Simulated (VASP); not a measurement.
# GaP (R3m) in VASP: relaxation of the atoms with PBEsol

Aim: the relaxation of the atoms of GaP with PBEsol.

Program: VASP 6.6.1. These are calculated values, not measurements. Logs are shortened: lines on timing, memory, paths and dates and some standing lists are left out, and cuts for length are marked.

### 1 The cell of the first run

The structure is trigonal, space group R3m (No. 160). The conventional cell has a = 3.788 Å, b = 3.788 Å, c = 9.504 Å, α = 90.00°, β = 90.00°, γ = 120.00°. Ga (site symmetry 3m) has 4 P at 2.33 to 2.38 Å within 3.1 Å. P (site symmetry 3m) has 4 Ga at 2.33 to 2.38 Å within 3.1 Å.

### 2 Relaxation of the atoms, PBEsol (strained cell)

The input, INCAR:

```
PREC = Accurate
ENCUT = 450
EDIFF = 1E-7
ISMEAR = 0
SIGMA = 0.02
LREAL = F
LASPH = T
NELM = 120
ALGO = Normal
ISIF = 2
LWAVE = F
LCHARG = F
GGA = PS
IBRION = 2
NSW = 60
EDIFFG = -0.002
GGA_COMPAT = F
NELMIN = 4
```

The input, KPOINTS:

```
regular mesh
0
Gamma
  9 9 9
```

The input, POSCAR:

```
GaP
1.0
    0.0435075976      2.7219440733      2.7219440733
    2.7219440733      0.0435075976      2.7219440733
    2.7219440733      2.7219440733      0.0435075976
Ga P
1 1
Direct
    0.0000000000      0.0000000000      0.0000000000
    0.2500000000      0.2500000000      0.2500000000
```

Potentials or basis: VASP PAW PBE potentials, release 64 (Ga_d, P).

Command:

```console
cat potpaw_PBE.64/Ga_d/POTCAR potpaw_PBE.64/P/POTCAR > POTCAR
mpirun -np 1 vasp_std > vasp.out
```

OUTCAR:

```text
PREC = Accurate
   ENCUT = 450
   EDIFF = 1E-7
   ISMEAR = 0
   LREAL = F
   LASPH = T
   NELM = 120
   ISIF = 2
   GGA = PS
   IBRION = 2
   NSW = 60
   EDIFFG = -0.002
   NELMIN = 4

 ion  position               nearest neighbor table
   1  0.000  0.000  0.000-   2 2.33   2 2.33   2 2.33   2 2.38
   2  0.250  0.250  0.250-   1 2.33   1 2.33   1 2.33   1 2.38

  LATTYP: Found a trigonal (rhomboedric) cell.
 ALAT       =     3.8496560869
 COS(alpha) =     0.5159181104

  Lattice vectors:

 A1 = (   0.0435075976,   2.7219440733,   2.7219440733)
 A2 = (   2.7219440733,   0.0435075976,   2.7219440733)
 A3 = (   2.7219440733,   2.7219440733,   0.0435075976)

Analysis of symmetry for initial positions (statically):
=====================================================================
 Subroutine PRICEL returns:
 Original cell was already a primitive cell.

 Routine SETGRP: Setting up the symmetry group for a
 trigonal (rhombohedral) supercell.

 Subroutine GETGRP returns: Found  6 space group operations
 (whereof  6 operations were pure point group operations)
 out of a pool of 12 trial point group operations.

The static configuration has the point symmetry C_3v.

Analysis of symmetry for dynamics (positions and initial velocities):
=====================================================================
 Subroutine PRICEL returns:
 Original cell was already a primitive cell.

 Routine SETGRP: Setting up the symmetry group for a
 trigonal (rhombohedral) supercell.

 Subroutine GETGRP returns: Found  6 space group operations
 (whereof  6 operations were pure point group operations)
 out of a pool of 12 trial point group operations.

The dynamic configuration has the point symmetry C_3v.

 Subroutine INISYM returns: Found  6 space group operations
 (whereof  6 operations are pure point group operations),
 and found     1 'primitive' translations

----------------------------------------------------------------------------------------

                                     Primitive cell

  volume of cell :      39.3667

  direct lattice vectors                    reciprocal lattice vectors
     0.043507598  2.721944073  2.721944073    -0.188156160  0.185195984  0.185195984
     2.721944073  0.043507598  2.721944073     0.185195984 -0.188156160  0.185195984
     2.721944073  2.721944073  0.043507598     0.185195984  0.185195984 -0.188156160

  length of vectors
     3.849656087  3.849656087  3.849656087     0.322486969  0.322486969  0.322486969

  position of ions in fractional coordinates (direct lattice)
     0.000000000  0.000000000  0.000000000
     0.250000000  0.250000000  0.250000000

  ion indices of the primitive-cell ions
   primitive index   ion index
                 1           1
                 2           2

----------------------------------------------------------------------------------------

 KPOINTS: regular mesh

Automatic generation of k-mesh.
 Grid dimensions read from file:
 generate k-points for:    9    9    9

 Generating k-lattice:

  Cartesian coordinates                     Fractional coordinates (reciprocal lattice)
    -0.020906240  0.020577332  0.020577332     0.111111111  0.000000000 -0.000000000
     0.020577332 -0.020906240  0.020577332     0.000000000  0.111111111 -0.000000000
     0.020577332  0.020577332 -0.020906240     0.000000000  0.000000000  0.111111111

  Length of vectors
     0.035831885  0.035831885  0.035831885

  Shift w.r.t. Gamma in fractional coordinates (k-lattice)
     0.000000000  0.000000000  0.000000000

 Subroutine IBZKPT returns following result:
 ===========================================

 Found     85 irreducible k-points:

 Following reciprocal coordinates:
            Coordinates               Weight
  0.000000  0.000000  0.000000      1.000000
  0.111111  0.000000 -0.000000      6.000000
  0.222222 -0.000000 -0.000000      6.000000
  0.333333  0.000000 -0.000000      6.000000
  0.444444 -0.000000 -0.000000      6.000000
  0.111111  0.111111 -0.000000      6.000000
[... 16 lines left out ...]
 -0.333333  0.333333  0.000000      6.000000
  0.444444  0.444444 -0.000000      6.000000
 [... further k-points ...]
   k-points           NKPTS =     85   k-points in BZ     NKDIM =     85   number of bands    NBANDS=     13
   number of dos      NEDOS =    301   number of ions     NIONS =      2
   total plane-waves  NPLWV =  21952
   dimension x,y,z NGX =    28 NGY =   28 NGZ =   28
   dimension x,y,z NGXF=    56 NGYF=   56 NGZF=   56
   ions per type =               1   1
   NGX,Y,Z   is equivalent  to a cutoff of  12.09, 12.09, 12.09 a.u.
   NGXF,Y,Z  is equivalent  to a cutoff of  24.18, 24.18, 24.18 a.u.
 SYSTEM =  unknown system
   PREC   = accura    normal or accurate (medium, high low for compatibility)
   ISTART =      0    job   : 0-new  1-cont  2-samecut
   ICHARG =      2    charge: 1-file 2-atom 10-const
   ISPIN  =      1    spin polarized calculation?
   LNONCOLLINEAR =      F non collinear calculations
   LSORBIT =      F    spin-orbit coupling
   LASPH  =      T    aspherical Exc in radial PAW
   ENCUT  =  450.0 eV  33.07 Ry    5.75 a.u.   6.66  6.66  6.66*2*pi/ulx,y,z
   NELM   =    120;   NELMIN=  4; NELMDL= -5     # of ELM steps
   EDIFF  = 0.1E-06   stopping-criterion for ELM
   LREAL  =      F    real-space projection
   EDIFFG = -.2E-02   stopping-criterion for IOM
   NSW    =     60    number of steps for IOM
   IBRION =      2    ionic relax: 0-MD 1-quasi-New 2-CG
   NFREE  =      1    steps in history (QN), initial steepest desc. (CG)
   ISIF   =      2    stress and relaxation
   ISYM   =      2    0-nonsym 1-usesym 2-fastsym
   POTIM  = 0.5000    time-step for ionic-motion
   TEBEG  =    0.0;   TEEND  =   0.0 temperature during run
   PSTRESS=    0.0 pullay stress
   NELECT =      18.0000    total number of electrons
   NUPDOWN=      -1.0000    fix difference up-down
   EMIN   =  10.00;   EMAX   =-10.00  energy-range for DOS
   EFERMI =   0.00;   METHOD = LEGACY
   ISMEAR =     0;   SIGMA  =   0.02  broadening in eV -4-tet -1-fermi 0-gaus
   EFERMI_NEDOS =   21; number of points for ismear=-14 and -15
   IALGO  =     38    algorithm
   IMIX   =      4    mixing-type and parameters
     AMIX     =   0.40;   BMIX     =  1.00
     AMIX_MAG =   1.60;   BMIX_MAG =  1.00
  volume/ion in A,a.u.               =      19.68       132.83
  Fermi-wavevector in a.u.,A,eV,Ry     =   1.261216  2.383352 21.642309  1.590665
  Thomas-Fermi vector in A             =   2.394686
   LORBIT       =      0    0 simple, 1 ext, 2 COOP (PROOUT), +10 PAW based schemes
   GGA     = PS    functional components
   LHFCALC =     F    Hartree Fock is set to
   AEXX    =    0.0000 exact exchange contribution
   IVDW    =     0    specifies the selected vdW correction
   LEPSILON=     F    determine dielectric tensor
   LRPA    =     F    only Hartree local field effects (RPA)
 conjugate gradient relaxation of ions
 non-spin polarized calculation
 Gauss-broadening in eV      SIGMA  =   0.02
  energy-cutoff  :      450.00
  volume of cell :       39.37
 maximum number of plane-waves:       881
   NGX = 13   NGY = 13   NGZ = 13

--------------------------------------- Ionic step        1  -------------------------------------------

 number of electron      18.0000000 magnetization

 Free energy of the ion-electron system (eV)
  ---------------------------------------------------
  ext. energy  EPLUGINS =         0.00000000
  ---------------------------------------------------
  free energy    TOTEN  =        -9.90838598 eV

  energy without entropy =       -9.90838598  energy(sigma->0) =       -9.90838598

------------------------ aborting loop because EDIFF is reached ----------------------------------------

  FORCE on cell =-STRESS in cart. coord.  units (eV):
  Direction    XX          YY          ZZ          XY          YZ          ZX
  --------------------------------------------------------------------------------------
  -------------------------------------------------------------------------------------
  Total        0.4505591      0.4505591      0.4505591     -0.3721710     -0.3721710     -0.3721710
  in kB       18.3372131     18.3372131     18.3372131    -15.1469135    -15.1469135    -15.1469135
  external PRESSURE =      18.3372131 kB  Pullay stress =       0.0000000 kB
[... 57 lines left out ...]
  energy  without entropy=       -9.9107713537  energy(sigma->0) =       -9.91077135

--------------------------------------- Ionic step        3  -------------------------------------------

 number of electron      17.9999997 magnetization

 Free energy of the ion-electron system (eV)
  ---------------------------------------------------
  ext. energy  EPLUGINS =         0.00000000
  ---------------------------------------------------
  free energy    TOTEN  =        -9.91077719 eV

  energy without entropy =       -9.91077719  energy(sigma->0) =       -9.91077719

 E-fermi :   5.0763     XC(G=0): -10.1489

 val. band max:        4.9278160802   @ k =   0.0000   0.0000   0.0000
 cond. band min:       6.2400527301   @ k =   0.4444   0.4444  -0.0000
 fundamental gap:      1.3122366499
 Fermi energy:         5.0762818101

 k-point     1 :       0.0000    0.0000    0.0000
  band No.  band energies     occupation
      1      -9.7349      2.00000
      2      -9.7349      2.00000
      3      -9.7340      2.00000
      4      -9.6251      2.00000
      5      -9.6251      2.00000
      6      -7.8806      2.00000
      7       4.7172      2.00000
      8       4.9278      2.00000
      9       4.9278      2.00000
     10       6.7973      0.00000
     11       8.5314      0.00000
     12       8.7758      0.00000
     13       8.7758      0.00000
[... 353 lines left out ...]
 k-point    24 :       0.4444    0.4444   -0.0000
  band No.  band energies     occupation
      1      -9.8616      2.00000
      2      -9.6665      2.00000
      3      -9.6654      2.00000
      4      -9.6620      2.00000
      5      -9.6015      2.00000
      6      -4.9754      2.00000
      7      -1.7928      2.00000
      8       2.0014      2.00000
      9       2.2030      2.00000
     10       6.2401      0.00000
     11       6.7642      0.00000
     12      15.0510      0.00000
     13      15.0717      0.00000

 [... further k-points ...]

------------------------ aborting loop because EDIFF is reached ----------------------------------------

  FORCE on cell =-STRESS in cart. coord.  units (eV):
  Direction    XX          YY          ZZ          XY          YZ          ZX
  --------------------------------------------------------------------------------------
  -------------------------------------------------------------------------------------
  Total        0.4279971      0.4279971      0.4279971     -0.2776175     -0.2776175     -0.2776175
  in kB       17.4189683     17.4189683     17.4189683    -11.2986976    -11.2986976    -11.2986976
  external PRESSURE =      17.4189683 kB  Pullay stress =       0.0000000 kB
[... 17 lines left out ...]
  FREE ENERGIE OF THE ION-ELECTRON SYSTEM (eV)
  ---------------------------------------------------
  free  energy   TOTEN  =        -9.9107771943 eV

  energy  without entropy=       -9.9107771943  energy(sigma->0) =       -9.91077719

 reached required accuracy - stopping structural energy minimisation
```

Run time: 75 s. Hardware: 1 thread of Oxide Virtual Turin-like, shared host; peak memory 0.15 GiB.

Results:

```yaml
Free_energy: -9.9108 eV
Energy_gained_by_relaxing: 1.2 meV/atom
Ionic_steps: 3
Pressure_after_relaxing: 1.7 GPa
Band_gap_on_the_k_mesh: 1.31 eV (least direct gap 1.87 eV)
```

The path:
```tsv
step	energy change (eV)	largest force (eV/Å)	pressure (GPa)
1	0.0000	0.2158	1.83
2	-0.0024	0.0111	1.75
3	-0.0024	0.0000	1.74
```

Final structure:
```
CELL_PARAMETERS angstrom
0.04351 2.72194 2.72194
2.72194 0.04351 2.72194
2.72194 2.72194 0.04351
ATOMIC_POSITIONS crystal
Ga 0.00115 0.00115 0.00115
P 0.24885 0.24885 0.24885
```

Caveat: the cell differs from its parent crystal (strained cell); the PAW data sets were made with another functional, which shifts forces and pressure a little. A k mesh can miss the band edges.
